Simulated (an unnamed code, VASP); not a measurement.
Be2TeSe4: VASP beside the unnamed code

The input POSCAR:

```
Be2TeSe4
1.0
   -2.6441197402      2.6441197402      5.8707456615
    2.6441197402     -2.6441197402      5.8707456615
    2.6441197402      2.6441197402     -5.8707456615
Be Te Se
2 1 4
Direct
    0.5917019994      0.5917019994      0.0000000000
    0.4082980006      0.4082980006      0.0000000000
    0.0000000000      0.0000000000      0.0000000000
    0.0000000000      0.5000000000      0.5000000000
    0.5000000000      0.0000000000      0.5000000000
    0.7648903968      0.7648903968      0.0000000000
    0.2351096032      0.2351096032      0.0000000000
```

The input INCAR.step1:

```
SYSTEM = Be2TeSe4
PREC = Accurate ; ENCUT = 660
ISMEAR = -1 ; SIGMA = 0.03
LREAL = .FALSE. ; LASPH = .TRUE.
NELM = 120 ; NBANDS = 26
GGA = PE ; ALGO = Normal
EDIFF = 1E-5 ; LWAVE = .TRUE.
LCHARG = .FALSE. ; GGA_COMPAT = .FALSE.
```

INCAR.step2

```
SYSTEM = Be2TeSe4
PREC = Accurate ; ENCUT = 660
EDIFF = 1E-6 ; ISMEAR = -1
SIGMA = 0.03 ; LREAL = .FALSE.
LASPH = .TRUE. ; NELM = 120
ALGO = Normal ; ISIF = 2
LWAVE = .FALSE. ; LCHARG = .FALSE.
METAGGA = R2SCAN ; LMIXTAU = .TRUE.
LUSE_VDW = .TRUE. ; IVDW_NL = 2
BPARAM = 11.95 ; CPARAM = 0.0093
NBANDS = 26 ; ISTART = 1
GGA_COMPAT = .FALSE.
```

Contents of KPOINTS:

```
Automatic mesh
0
G
  8 8 8
  0 0 0
```

Input for the unnamed code:

```yaml
crystal:
  lattice:
    - [-2.6441197402, 2.6441197402, 5.8707456615]
    - [2.6441197402, -2.6441197402, 5.8707456615]
    - [2.6441197402, 2.6441197402, -5.8707456615]
  atoms:
    - { symbol: Be, position: [0.5917019994, 0.5917019994, 0.0] }
    - { symbol: Be, position: [0.4082980006, 0.4082980006, 0.0] }
    - { symbol: Te, position: [0.0, 0.0, 0.0] }
    - { symbol: Se, position: [0.0, 0.5, 0.5] }
    - { symbol: Se, position: [0.5, 0.0, 0.5] }
    - { symbol: Se, position: [0.7648903968, 0.7648903968, 0.0] }
    - { symbol: Se, position: [0.2351096032, 0.2351096032, 0.0] }
kpoints:
  mp_grid: { grid: [8, 8, 8] }
  band_path:
    path:
      - [0.0, 0.0, 0.0]
      - [0.0, 0.0, 0.5]
      - [0.25, 0.25, 0.25]
      - [0.0, 0.5, 0.0]
      - [0.5, 0.5, -0.5]
      - [0.300712581, 0.699287419, -0.300712581]
      - [-0.300712581, 0.300712581, 0.300712581]
      - [-0.1014251619, 0.1014251619, 0.5]
      - [0.5, 0.5, -0.1014251619]
    npoints: 1
hamiltonian:
  xc: r2scan
  dispersion: rvv10
scf:
  occupations: { method: fermi_dirac, width: 0.03 }
  n_extra_bands: 5
output:
  forces: true
  stress: true
  eigenvalues: true
  write_density: true
  write_potential: true
  elf: true
  volumetric_format: npy
```

Alike in both runs: task single point; functional r2SCAN; dispersion rVV10; k mesh 8 × 8 × 8; occupations fermi-dirac, width 0.03 eV; no spin polarisation.

|  | VASP | unnamed code |
| --- | --- | --- |
| version | VASP 6.6.1 | unnamed code |
| potentials or method | VASP PAW PBE potentials, release 64 (Be, Te, Se) | plane waves, PAW |
| plane-wave cutoff (eV) | 660 | 500 |
| valence electrons in the cell | 34 | 84 |

```tsv
	VASP	unnamed code	unnamed code less VASP
pressure (GPa)	0.0	-0.1	-0.07
traceless stress, the component that is largest in VASP (GPa)	-0.88	-0.80	+0.084
rms of the force components (eV/Å)	0.034	0.038	+0.0032
```

VASP's potentials were made for PBE, not for r2SCAN. Atom by atom the forces differ by 0.009 eV/Å (rms over components). VASP's potentials hold 34 valence electrons a cell and the unnamed code's 84, so a difference there can come from the potentials and not from the codes.

Neither program's run includes spin-orbit coupling.

Cost of the runs:

- unnamed code: 26 s of wall time on 4 threads of an Arm Neoverse V2, started by `dft run input.yaml --threads 4 --pin off --max-ram 4608MiB --backend cpu --events-out ev --progress --plain --runs-dir out`.

Each run was timed once on a shared host, so it is rough. A time includes anything else that the run computed. The unnamed code was a development build.
